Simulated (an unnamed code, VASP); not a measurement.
# Al4Ir: VASP beside the unnamed code

```
Al Ir
1.0
     3.37637    0.00000    0.00000
     0.00000    3.37637    0.00000
     0.00000    0.00000    6.70380
Al Ir
4 1
Direct
  0.00000 0.00000 0.26226
  0.00000 0.00000 0.73774
  0.50000 0.50000 0.23012
  0.50000 0.50000 0.76988
  0.50000 0.50000 0.00000
```

Alike in both runs: task relaxation of cell and atoms; functional PBE; k mesh 6 × 6 × 4; occupations gaussian, width 0.1 eV; no spin polarisation.

|  | VASP | unnamed code |
| --- | --- | --- |
| version | VASP 6.6.1 | unnamed code |
| potentials or method | VASP PAW PBE potentials, release 64 (Al, Ir_sv_GW) | scalar-relativistic, plane waves, PAW |
| plane-wave cutoff (eV) | 560 | 420 |
| valence electrons in the cell | 29 | 29 |

```csv
,VASP,unnamed code,unnamed code less VASP
"gap on the k mesh at the Fermi level, each at its own relaxed structure (eV)",none,none,-
relaxed volume (Å³/atom),16.25,16.44,+0.196
relaxed length of the cell vector where the two differ most in proportion (Å),9.482,9.731,+0.2486
```

A gap of «none» marks a metal or a gap that the smearing closes.

Neither program's run includes spin-orbit coupling.

How long it took:

|  | VASP | unnamed code |
| --- | --- | --- |
| wall time | not given | 61 s |
| run on | 1 core | 1 thread |
| processor | Intel Xeon Platinum 8259CL (Skylake/Cascade Lake) | Arm Neoverse V1 |
| launch command | `mpirun -np 1 vasp_std > vasp.out` | `dft run input.yaml --threads 1 --pin off --max-ram 2560MiB --backend cpu --events-out ev --progress --plain --runs-dir out` |

Each run was timed once on a host shared with other jobs, which can slow it. The unnamed code's time covers its whole relaxation, of 20 steps. The unnamed code was a development build.
